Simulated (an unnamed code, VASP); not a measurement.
# One calculation of MgO, two programs

```
Mg O
1.0
     3.51291    0.00000    0.00000
    -1.75645    3.04227    0.00000
     0.00000    0.00000   28.00000
Mg O
1 1
Direct
  0.33333 0.66667 0.50739
  0.66667 0.33333 0.49261
```

Alike in both runs: task single point; functional PBE; k mesh 6 × 6 × 1; occupations gaussian, width 0.1 eV; no spin polarisation.

|  | VASP | unnamed code |
| --- | --- | --- |
| version | VASP 6.6.1 | unnamed code |
| potentials or method | VASP PAW PBE potentials, release 64 (Mg, O) | scalar-relativistic, plane waves, PAW |
| plane-wave cutoff (eV) | 520 | 420 |
| valence electrons in the cell | 8 | 16 |

```csv
,VASP,unnamed code,unnamed code less VASP
gap on the k mesh at the Fermi level (eV),2.09,2.11,+0.015
least direct gap on the mesh (eV),2.32,2.33,+0.014
rms of the force components (eV/Å),1.242,1.226,-0.0162
```

Atom by atom the forces differ by 0.016 eV/Å (rms over components). VASP's potentials hold 8 valence electrons a cell and the unnamed code's 16, so a difference there can come from the potentials and not from the codes.

Cost of the runs:

|  | VASP | unnamed code |
| --- | --- | --- |
| wall time | not given | 1.4 s |
| run on | 1 core | 4 threads |
| processor | Intel Xeon 8259CL | Arm Neoverse N1 |
| launch command | `mpirun -np 1 vasp_std > vasp.out` | `dft run input.yaml --threads 4 --pin off --max-ram 12288MiB --backend cpu --events-out ev --progress --plain --runs-dir out` |

Each time is that of a single run on a shared host, so it is rough. A run may also have computed things that aren't shown. The unnamed code was a development build.
